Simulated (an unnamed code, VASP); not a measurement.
**Two plane-wave programs on CdS**

```
Cd S
1.0
     0.00000    2.96333    2.96333
     2.96333    0.00000    2.96333
     2.96333    2.96333    0.00000
Cd S
1 1
Direct
  0.25000 0.25000 0.25000
  0.00000 0.00000 0.00000
```

Alike in both runs: functional PBE; k mesh 8 × 8 × 8; occupations gaussian, width 0.02 eV; no spin polarisation.

The unnamed code relaxed the structure, and its values are those at the end. VASP's run is a single point on that final structure, the one shown.

```csv
,VASP,unnamed code
version,VASP 6.6.1,unnamed code
potentials or method,"VASP PAW PBE potentials, release 64 (Cd, S)","scalar-relativistic, plane waves, PAW"
plane-wave cutoff (eV),500,420
valence electrons in the cell,18,26
```

The unnamed code gave:

```
gap on the k mesh at the Fermi level (eV) : 1.04
least direct gap on the mesh (eV)         : 1.04
pressure (GPa)                            : 0.0
```

Q: Which values does VASP return?

A: gap on the k mesh at the Fermi level (eV): 1.04; least direct gap on the mesh (eV): 1.04; pressure (GPa): 0.3.

VASP's potentials hold 18 valence electrons a cell and the unnamed code's 26, so a difference there can come from the potentials and not from the codes.

Time and hardware:

- unnamed code: 3 s of wall time on 1 thread (processor not recorded), started by `dft run input.yaml --threads 1 --pin off --max-ram 1331MiB --backend cpu --events-out ev --progress --plain --runs-dir out`.

Each time is that of a single run on a shared host, so it is rough. The unnamed code's time covers its whole relaxation, of 3 steps. The unnamed code was a development build.
